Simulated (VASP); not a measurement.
Runs of VASP 6.6.1 on Li. The structure is that of space group Im-3m (No. 229), or close to it. The cells are those of the table. 

| cell | k mesh | gap on the mesh (eV) | pressure (GPa) |
| --- | --- | --- | --- |
| a = 2.674 Å, angles 109.5°, 1 atom | 16 × 16 × 16 | none | 7.3 |
| a = 2.531 Å, angles 109.5°, 1 atom | 18 × 18 × 18 | none | (a) |
| a = 2.759 Å, angles 109.5°, 1 atom | 18 × 18 × 18 | none | 4.3 |
| a = 2.867 Å, angles 109.5°, 1 atom | 18 × 18 × 18 | none | 1.7 |

Alike in all rows: task single point; level PBEsol; potentials or basis VASP PAW PBE potentials, release 64 (Li_sv); no spin polarisation; cutoff (eV) 750; smearing gaussian 0.1 eV.

**Question.** Estimate the missing entries.

**Answer.** (a) 14.6.

Caveats: the PAW data sets were made with another functional, which shifts forces and pressure a little; the cell stands under pressure (at least some runs).

A gap of «none» marks levels without a gap at the run's occupations.

Timing: 4 timed runs behind this (PBEsol single point) took 13 to 26 s of wall time each, on one MPI rank of Intel Xeon (Emerald Rapids) or Intel Xeon 8481C. Launch command: `mpirun -np 1 vasp_std > vasp.out`. The hosts were shared, so the times are rough.
